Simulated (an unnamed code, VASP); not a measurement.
Hf3GeW: VASP beside the unnamed code

File INCAR:

```
PREC = Accurate
ENCUT = 600
EDIFF = 1E-6
ISMEAR = 0
SIGMA = 0.1
LREAL = False
LASPH = True
NELM = 60
ALGO = Fast
ISIF = 3
LWAVE = False
LCHARG = False
GGA = PE
IBRION = 2
NSW = 100
EDIFFG = -0.01
```

File KPOINTS:

```
regular mesh
0
Gamma
  12 12 6
```

File POSCAR:

```
Hf3GeW
1.0
    4.4049438335      0.0000000000      0.0000000000
   -2.2024719168      3.8147932621      0.0000000000
    0.0000000000      0.0000000000      6.6175551253
Hf Ge W
3 1 1
Direct
    0.6666666667      0.3333333333      0.2651803693
    0.6666666667      0.3333333333      0.7348196307
    0.0000000000      0.0000000000      0.0000000000
    0.0000000000      0.0000000000      0.5000000000
    0.3333333333      0.6666666667      0.0000000000
```

Input for the unnamed code:

```yaml
crystal:
  lattice:
    - [4.4049438335, 0.0, 0.0]
    - [-2.2024719168, 3.8147932621, 0.0]
    - [0.0, 0.0, 6.6175551253]
  atoms:
    - { symbol: Hf, position: [0.6666666667, 0.3333333333, 0.2651803693] }
    - { symbol: Hf, position: [0.6666666667, 0.3333333333, 0.7348196307] }
    - { symbol: Hf, position: [0.0, 0.0, 0.0] }
    - { symbol: Ge, position: [0.0, 0.0, 0.5] }
    - { symbol: W, position: [0.3333333333, 0.6666666667, 0.0] }
basis:
  ecutwfc: 420
kpoints:
  mp_grid: { grid: [12, 12, 6] }
hamiltonian:
  xc: pbe
scf:
  occupations: { method: gaussian, width: 0.1 }
output:
  forces: true
  stress: true
  eigenvalues: true
relax:
  adjacent_minimum: "off"
  f_tol: 0.01
  max_steps: 80
  cell: { stress_tol: 0.05 }
```

Change from the starting cell: species swapped into the GaFe3As type (P-6m2, No. 187).

Alike in both runs: task relaxation of cell and atoms; functional PBE; k mesh 12 × 12 × 6; occupations gaussian, width 0.1 eV; no spin polarisation.

|  | VASP | unnamed code |
| --- | --- | --- |
| version | VASP 6.6.1 | unnamed code |
| potentials or method | VASP PAW PBE potentials, release 64 (Hf_pv, Ge_d, W_sv) | scalar-relativistic, plane waves, PAW |
| plane-wave cutoff (eV) | 600 | 420 |
| valence electrons in the cell | 58 | 106 |

```tsv
	VASP	unnamed code	unnamed code less VASP
gap on the k mesh at the Fermi level, each at its own relaxed structure (eV)	none	none	-
relaxed volume (Å³/atom)	22.14	22.22	+0.073
relaxed length of the cell vector where the two differ most in proportion (Å)	6.607	6.614	+0.0074
```

A gap of «none» marks a metal or a gap that the smearing closes. VASP's potentials hold 58 valence electrons a cell and the unnamed code's 106, so a difference there can come from the potentials and not from the codes.

Spin-orbit coupling is off throughout.

Run times:

- unnamed code: 8.3 min of wall time on 1 thread of an Arm Neoverse N1, started by `dft run input.yaml --threads 1 --pin off --max-ram 2560MiB --backend cpu --events-out ev --progress --plain --runs-dir out`.

Each time is that of a single run on a host shared with other jobs, which can slow it. The unnamed code's time covers its whole relaxation, of 4 steps. The unnamed code was a development build.
